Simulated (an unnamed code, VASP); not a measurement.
## TiCo in VASP and in the unnamed code

```
Ti Co
1.0
     2.98500    0.00000    0.00000
     0.00000    2.98500    0.00000
     0.00000    0.00000    2.98500
Ti Co
1 1
Direct
  0.00000 0.00000 0.00000
  0.50000 0.50000 0.50000
```

Alike in both runs: task single point; functional PBE; k mesh 12 × 12 × 12; occupations tetrahedron; non-collinear spin, spin-orbit coupling.

```csv
,VASP,unnamed code
version,VASP 6.6.1,unnamed code
potentials or method,"VASP PAW PBE potentials, release 64 (Ti_sv, Co)","plane waves, PAW"
plane-wave cutoff (eV),520,420
valence electrons in the cell,21,29
```

```tsv
	VASP	unnamed code	unnamed code less VASP
pressure (GPa)	-0.2	0.2	+0.47
net moment per atom (μB)	0.45	0.45	-0.003
```

With one functional, cell and mesh, what is left measures potentials, basis and numerics. VASP's potentials hold 21 valence electrons a cell and the unnamed code's 29, so a difference there can come from the potentials and not from the codes. The unnamed code's warnings: band table not solved further, stress scf threshold loose, tetrahedron derivatives may miss energy slope.

Cost of the runs:

|  | VASP | unnamed code |
| --- | --- | --- |
| wall time | not given | 32 s |
| run on | 1 core | 4 threads |
| processor | virtual AMD Turin | Arm Neoverse V2 |
| launch command | `mpirun -np 1 vasp_ncl > vasp.out` | `dft run input.yaml --threads 4 --pin off --max-ram 7168MiB --backend cpu --events-out ev --progress --plain --runs-dir out` |

Each time is that of a single run on a shared host, so it is rough. A time includes anything else that the run computed. The unnamed code was a development build.
